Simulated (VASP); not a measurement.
# KBr (Pm-3m) in VASP: single point with LDA

Aim: the single point of KBr with LDA.

Everything below comes from runs of VASP 6.6.1. Logs are shortened: lines on timing, memory, paths and dates and some standing lists are left out, and cuts for length are marked.

### Step 1. The cell of the first run

Symmetry: Pm-3m, No. 221, cubic system. The conventional cell has a = 4.043 Å, b = 4.043 Å, c = 4.043 Å, α = 90.00°, β = 90.00°, γ = 90.00°. Within 4.6 Å of K (site symmetry m-3m) lie 8 Br at 3.50 Å and 6 K at 4.04 Å. Br (site symmetry m-3m) has 8 K at 3.50 Å and 6 Br at 4.04 Å within 4.6 Å.

### Step 2. Single point, LDA

The input, INCAR:

```
ALGO = Normal
EDIFF = 1E-6
ENCUT = 500
GGA = CA
GGA_COMPAT = F
ISIF = 2
ISMEAR = 0
LASPH = T
LCHARG = F
LREAL = F
LWAVE = F
NBANDS = 15
NELM = 120
PREC = Accurate
SIGMA = 0.01
```

The input, KPOINTS:

```
k-points
0
Gamma
  4 4 4
```

The input, POSCAR:

```
KBr
1.0
    4.0434990000      0.0000000000      0.0000000000
    0.0000000000      4.0434990000      0.0000000000
    0.0000000000      0.0000000000      4.0434990000
K Br
1 1
Direct
    0.0000000000      0.0000000000      0.0000000000
    0.5000000000      0.5000000000      0.5000000000
```

Potentials or basis: VASP PAW LDA potentials, release 64 (K_sv, Br).

Launch:

```sh
$ cat potpaw_LDA.64/K_sv/POTCAR potpaw_LDA.64/Br/POTCAR > POTCAR
$ mpirun -np 1 vasp_std > vasp.out
```

OUTCAR:

```text
EDIFF = 1E-6
   ENCUT = 500
   GGA = CA
   ISIF = 2
   ISMEAR = 0
   LASPH = T
   LREAL = F
   NELM = 120
   PREC = Accurate

 ion  position               nearest neighbor table
   1  0.000  0.000  0.000-
   2  0.500  0.500  0.500-

  LATTYP: Found a simple cubic cell.
 ALAT       =     4.0434990000

  Lattice vectors:

 A1 = (   4.0434990000,   0.0000000000,   0.0000000000)
 A2 = (   0.0000000000,   4.0434990000,   0.0000000000)
 A3 = (   0.0000000000,   0.0000000000,   4.0434990000)

Analysis of symmetry for initial positions (statically):
=====================================================================
 Subroutine PRICEL returns:
 Original cell was already a primitive cell.

 Routine SETGRP: Setting up the symmetry group for a
 simple cubic supercell.

 Subroutine GETGRP returns: Found 48 space group operations
 (whereof 48 operations were pure point group operations)
 out of a pool of 48 trial point group operations.

The static configuration has the point symmetry O_h .

Analysis of symmetry for dynamics (positions and initial velocities):
=====================================================================
 Subroutine PRICEL returns:
 Original cell was already a primitive cell.

 Routine SETGRP: Setting up the symmetry group for a
 simple cubic supercell.

 Subroutine GETGRP returns: Found 48 space group operations
 (whereof 48 operations were pure point group operations)
 out of a pool of 48 trial point group operations.

The dynamic configuration has the point symmetry O_h .

 Subroutine INISYM returns: Found 48 space group operations
 (whereof 48 operations are pure point group operations),
 and found     1 'primitive' translations

----------------------------------------------------------------------------------------

                                     Primitive cell

  volume of cell :      66.1107

  direct lattice vectors                    reciprocal lattice vectors
     4.043499000  0.000000000  0.000000000     0.247310559  0.000000000  0.000000000
     0.000000000  4.043499000  0.000000000     0.000000000  0.247310559  0.000000000
     0.000000000  0.000000000  4.043499000     0.000000000  0.000000000  0.247310559

  length of vectors
     4.043499000  4.043499000  4.043499000     0.247310559  0.247310559  0.247310559

  position of ions in fractional coordinates (direct lattice)
     0.000000000  0.000000000  0.000000000
     0.500000000  0.500000000  0.500000000

  ion indices of the primitive-cell ions
   primitive index   ion index
                 1           1
                 2           2

----------------------------------------------------------------------------------------

 KPOINTS: k-points

Automatic generation of k-mesh.
 Grid dimensions read from file:
 generate k-points for:    4    4    4

 Generating k-lattice:

  Cartesian coordinates                     Fractional coordinates (reciprocal lattice)
     0.061827640  0.000000000  0.000000000     0.250000000  0.000000000  0.000000000
     0.000000000  0.061827640  0.000000000     0.000000000  0.250000000  0.000000000
     0.000000000  0.000000000  0.061827640     0.000000000  0.000000000  0.250000000

  Length of vectors
     0.061827640  0.061827640  0.061827640

  Shift w.r.t. Gamma in fractional coordinates (k-lattice)
     0.000000000  0.000000000  0.000000000

 Subroutine IBZKPT returns following result:
 ===========================================

 Found     10 irreducible k-points:

 Following reciprocal coordinates:
            Coordinates               Weight
  0.000000  0.000000  0.000000      1.000000
  0.250000  0.000000  0.000000      6.000000
  0.500000  0.000000  0.000000      3.000000
  0.250000  0.250000  0.000000     12.000000
  0.500000  0.250000  0.000000     12.000000
  0.500000  0.500000  0.000000      3.000000
  0.250000  0.250000  0.250000      8.000000
  0.500000  0.250000  0.250000     12.000000
  0.500000  0.500000  0.250000      6.000000
  0.500000  0.500000  0.500000      1.000000
   k-points           NKPTS =     10   k-points in BZ     NKDIM =     10   number of bands    NBANDS=     15
   number of dos      NEDOS =    301   number of ions     NIONS =      2
   total plane-waves  NPLWV =  27000
   dimension x,y,z NGX =    30 NGY =   30 NGZ =   30
   dimension x,y,z NGXF=    60 NGYF=   60 NGZF=   60
   ions per type =               1   1
   NGX,Y,Z   is equivalent  to a cutoff of  12.33, 12.33, 12.33 a.u.
   NGXF,Y,Z  is equivalent  to a cutoff of  24.67, 24.67, 24.67 a.u.
 SYSTEM =  unknown system
   PREC   = accura    normal or accurate (medium, high low for compatibility)
   ISTART =      0    job   : 0-new  1-cont  2-samecut
   ICHARG =      2    charge: 1-file 2-atom 10-const
   ISPIN  =      1    spin polarized calculation?
   LNONCOLLINEAR =      F non collinear calculations
   LSORBIT =      F    spin-orbit coupling
   LASPH  =      T    aspherical Exc in radial PAW
   ENCUT  =  500.0 eV  36.75 Ry    6.06 a.u.   7.37  7.37  7.37*2*pi/ulx,y,z
   NELM   =    120;   NELMIN=  2; NELMDL= -5     # of ELM steps
   EDIFF  = 0.1E-05   stopping-criterion for ELM
   LREAL  =      F    real-space projection
   EDIFFG = 0.1E-04   stopping-criterion for IOM
   NSW    =      0    number of steps for IOM
   IBRION =     -1    ionic relax: 0-MD 1-quasi-New 2-CG
   NFREE  =      0    steps in history (QN), initial steepest desc. (CG)
   ISIF   =      2    stress and relaxation
   ISYM   =      2    0-nonsym 1-usesym 2-fastsym
   POTIM  = 0.5000    time-step for ionic-motion
   TEBEG  =    0.0;   TEEND  =   0.0 temperature during run
   PSTRESS=    0.0 pullay stress
   NELECT =      16.0000    total number of electrons
   NUPDOWN=      -1.0000    fix difference up-down
   EMIN   =  10.00;   EMAX   =-10.00  energy-range for DOS
   EFERMI =   0.00;   METHOD = LEGACY
   ISMEAR =     0;   SIGMA  =   0.01  broadening in eV -4-tet -1-fermi 0-gaus
   EFERMI_NEDOS =   21; number of points for ismear=-14 and -15
   IALGO  =     38    algorithm
   IMIX   =      4    mixing-type and parameters
     AMIX     =   0.40;   BMIX     =  1.00
     AMIX_MAG =   1.60;   BMIX_MAG =  1.00
  volume/ion in A,a.u.               =      33.06       223.07
  Fermi-wavevector in a.u.,A,eV,Ry     =   1.020213  1.927923 14.161412  1.040834
  Thomas-Fermi vector in A             =   2.153770
   LORBIT       =      0    0 simple, 1 ext, 2 COOP (PROOUT), +10 PAW based schemes
   GGA     = CA    functional components
   LHFCALC =     F    Hartree Fock is set to
   AEXX    =    0.0000 exact exchange contribution
   IVDW    =     0    specifies the selected vdW correction
   LEPSILON=     F    determine dielectric tensor
   LRPA    =     F    only Hartree local field effects (RPA)
 non-spin polarized calculation
 Gauss-broadening in eV      SIGMA  =   0.01
  energy-cutoff  :      500.00
  volume of cell :       66.11
 maximum number of plane-waves:      1743
 NGX is ok and might be reduce to    30
   NGX = 15   NGY = 15   NGZ = 15

 number of electron      15.9999999 magnetization

 Free energy of the ion-electron system (eV)
  ---------------------------------------------------
  ext. energy  EPLUGINS =         0.00000000
  ---------------------------------------------------
  free energy    TOTEN  =        -6.67960872 eV

  energy without entropy =       -6.67960872  energy(sigma->0) =       -6.67960872

 E-fermi :  -0.8631     XC(G=0):  -8.3161

 val. band max:       -0.9208949601   @ k =   0.5000   0.5000   0.0000
 cond. band min:       2.5551674237   @ k =   0.0000   0.0000   0.0000
 fundamental gap:      3.4760623838
 Fermi energy:        -0.8631430163

 k-point     1 :       0.0000    0.0000    0.0000
  band No.  band energies     occupation
      1     -29.2018      2.00000
      2     -13.7302      2.00000
      3     -12.8593      2.00000
      4     -12.8593      2.00000
      5     -12.8593      2.00000
      6      -1.1902      2.00000
      7      -1.1902      2.00000
      8      -1.1902      2.00000
      9       2.5552      0.00000
     10       4.6530      0.00000
     11       4.6530      0.00000
     12       8.5812      0.00000
     13       8.5812      0.00000
     14       8.5812      0.00000
     15      11.2916      0.00000

 k-point     2 :       0.2500    0.0000    0.0000
  band No.  band energies     occupation
      1     -29.1963      2.00000
      2     -13.8015      2.00000
      3     -12.8489      2.00000
      4     -12.8489      2.00000
      5     -12.7807      2.00000
      6      -2.2196      2.00000
      7      -1.1774      2.00000
      8      -1.1774      2.00000
      9       3.7767      0.00000
     10       5.1184      0.00000
     11       5.7634      0.00000
     12       8.4409      0.00000
     13       8.4409      0.00000
     14       8.8188      0.00000
     15       9.4682      0.00000

 k-point     3 :       0.5000    0.0000    0.0000
  band No.  band energies     occupation
      1     -29.1907      2.00000
      2     -13.8714      2.00000
      3     -12.8385      2.00000
      4     -12.8385      2.00000
      5     -12.6987      2.00000
      6      -2.9466      2.00000
      7      -1.1655      2.00000
      8      -1.1655      2.00000
      9       5.2241      0.00000
     10       5.9662      0.00000
     11       6.4297      0.00000
     12       7.7832      0.00000
     13       8.5471      0.00000
     14       8.5471      0.00000
     15       9.1100      0.00000
[... 91 lines left out ...]
 k-point     9 :       0.5000    0.5000    0.2500
  band No.  band energies     occupation
      1     -29.1754      2.00000
      2     -13.4227      2.00000
      3     -12.9946      2.00000
      4     -12.9946      2.00000
      5     -12.9006      2.00000
      6      -2.3649      2.00000
      7      -2.3649      2.00000
      8      -1.7481      2.00000
      9       4.8472      0.00000
     10       6.4958      0.00000
     11       6.4958      0.00000
     12       6.8479      0.00000
     13       8.6288      0.00000
     14       8.6288      0.00000
     15      10.0032      0.00000

 k-point    10 :       0.5000    0.5000    0.5000
  band No.  band energies     occupation
      1     -29.1705      2.00000
      2     -13.3595      2.00000
      3     -12.9769      2.00000
      4     -12.9769      2.00000
      5     -12.9769      2.00000
      6      -2.3862      2.00000
      7      -2.3862      2.00000
      8      -2.3862      2.00000
      9       6.1785      0.00000
     10       6.1785      0.00000
     11       6.1785      0.00000
     12       8.2673      0.00000
     13       8.2673      0.00000
     14       8.2673      0.00000
     15      10.1278      0.00000

------------------------ aborting loop because EDIFF is reached ----------------------------------------

  FORCE on cell =-STRESS in cart. coord.  units (eV):
  Direction    XX          YY          ZZ          XY          YZ          ZX
  --------------------------------------------------------------------------------------
  -------------------------------------------------------------------------------------
  Total       -1.0813425     -1.0813425     -1.0813425     -0.0000000     -0.0000000      0.0000000
  in kB      -26.2060670    -26.2060670    -26.2060670     -0.0000000     -0.0000000      0.0000000
  external PRESSURE =     -26.2060670 kB  Pullay stress =       0.0000000 kB

 VOLUME and BASIS-vectors are now :
 -----------------------------------------------------------------------------
  energy-cutoff  :      500.00
  volume of cell :       66.11
      direct lattice vectors                 reciprocal lattice vectors
     4.043499000  0.000000000  0.000000000     0.247310559  0.000000000  0.000000000
     0.000000000  4.043499000  0.000000000     0.000000000  0.247310559  0.000000000
     0.000000000  0.000000000  4.043499000     0.000000000  0.000000000  0.247310559

 POSITION                                       TOTAL-FORCE (eV/Angst)
 -----------------------------------------------------------------------------------
      0.00000      0.00000      0.00000         0.000000      0.000000      0.000000
      2.02175      2.02175      2.02175         0.000000      0.000000      0.000000
 -----------------------------------------------------------------------------------
    total drift:                                0.000000      0.000000     -0.000000

  FREE ENERGIE OF THE ION-ELECTRON SYSTEM (eV)
  ---------------------------------------------------
  free  energy   TOTEN  =        -6.6796087192 eV

  energy  without entropy=       -6.6796087192  energy(sigma->0) =       -6.67960872
```

It took 18 s on 1 thread of AMD EPYC 7R43 (Zen 3), shared host; peak memory 0.11 GiB.

What came out:

```yaml
Free_energy: -6.6796 eV
Pressure: -2.6 GPa
Band_gap_on_the_k_mesh: 3.48 eV (least direct gap 3.75 eV)
```

A k mesh can miss the band edges.
